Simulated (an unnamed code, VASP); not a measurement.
**Two plane-wave programs on CoH3**

INCAR

```
PREC = Accurate
ENCUT = 600
EDIFF = 1E-6
ISMEAR = 0
SIGMA = 0.15
LREAL = False
LASPH = True
NELM = 150
ALGO = Normal
ISIF = 3
LWAVE = False
LCHARG = False
ISPIN = 2
MAGMOM = 3 3 0 0 0 0 0 0
LORBIT = 11
LMAXMIX = 4
GGA = PE
IBRION = 2
NSW = 36
EDIFFG = -0.08
```

File KPOINTS:

```
Automatic mesh
0
Gamma
  3 3 3
```

Contents of POSCAR:

```
CoH3
1.0
    4.2688108000      0.0000000000      0.0000000000
   -2.1344054000      3.6968986000      0.0000000000
    0.0000000000      0.0000000000      4.3896591300
Co H
2 6
Direct
    0.0000000000      0.0000000000      0.0994894400
    0.0000000000      0.0000000000      0.5994894400
    0.6336997100      0.0000000000      0.8546182900
    0.0000000000      0.6336997100      0.8546182900
    0.3663002900      0.3663002900      0.8546182900
    0.3663002900      0.0000000000      0.3546182900
    0.0000000000      0.3663002900      0.3546182900
    0.6336997100      0.6336997100      0.3546182900
```

Input for the unnamed code:

```yaml
crystal:
  lattice:
    - [4.2688108, 0.0, 0.0]
    - [-2.1344054, 3.6968986, 0.0]
    - [0.0, 0.0, 4.38965913]
  atoms:
    - { symbol: Co, position: [0.0, 0.0, 0.09948944], spin: 3.0 }
    - { symbol: Co, position: [0.0, 0.0, 0.59948944], spin: 3.0 }
    - { symbol: H, position: [0.63369971, 0.0, 0.85461829] }
    - { symbol: H, position: [0.0, 0.63369971, 0.85461829] }
    - { symbol: H, position: [0.36630029, 0.36630029, 0.85461829] }
    - { symbol: H, position: [0.36630029, 0.0, 0.35461829] }
    - { symbol: H, position: [0.0, 0.36630029, 0.35461829] }
    - { symbol: H, position: [0.63369971, 0.63369971, 0.35461829] }
basis:
  ecutwfc: 420
kpoints:
  mp_grid: { grid: [3, 3, 3] }
hamiltonian:
  xc: pbe
scf:
  occupations: { method: gaussian, width: 0.15 }
  lower_state_search: "off"
output:
  forces: true
  stress: true
  eigenvalues: true
  populations: true
magnetization:
  spin_polarized: true
relax:
  adjacent_minimum: "off"
  f_tol: 0.08
  max_steps: 16
  cell: { stress_tol: 0.8 }
```

Alike in both runs: task relaxation of cell and atoms; functional PBE; k mesh 3 × 3 × 3; occupations gaussian, width 0.15 eV; collinear spin.

|  | VASP | unnamed code |
| --- | --- | --- |
| version | VASP 6.6.1 | unnamed code |
| potentials or method | VASP PAW PBE potentials, release 64 (Co, H), cutoff 600 eV | scalar-relativistic, plane waves, PAW |
| valence electrons in the cell | 24 | 40 |

|  | VASP | unnamed code | unnamed code less VASP |
| --- | --- | --- | --- |
| gap on the k mesh at the Fermi level, each at its own relaxed structure (eV) | none | none | - |
| net moment per atom (μB) | 0.17 | 0.17 | 0.000 |
| size of the moment on the site where the two differ most (μB) | 0.75 | 0.65 | -0.099 |
| relaxed volume (Å³/atom) | 12.46 | 11.07 | -1.392 |
| relaxed length of the cell vector where the two differ most in proportion (Å) | 5.091 | 4.797 | -0.2941 |

Site moments also hang on the region over which each program counts them. A gap of «none» marks a metal or a gap that the smearing closes. One of these differences is far larger than is usual between the two programs; its cause wasn't traced. VASP's potentials hold 24 valence electrons a cell and the unnamed code's 40, so a difference there can come from the potentials and not from the codes.

The k mesh is coarse, so the values compare programs but aren't converged. Noted on VASP's run: the volume moved by over 15 %.

Time and hardware:

|  | unnamed code | VASP |
| --- | --- | --- |
| wall time | 32 s | not given |
| run on | 1 thread | 1 core |
| processor | Intel Xeon Platinum 8488C (Sapphire Rapids) | Intel Xeon Platinum 8259CL (Skylake/Cascade Lake) |
| launch command | `dft run input.yaml --threads 1 --pin off --max-ram 2560MiB --backend cpu --events-out ev --progress --plain --runs-dir out` | `mpirun -np 1 vasp_std > vasp.out` |

Each run was timed once on a shared host, so it is rough. The unnamed code's time covers its whole relaxation, of 11 steps. The unnamed code was a development build.
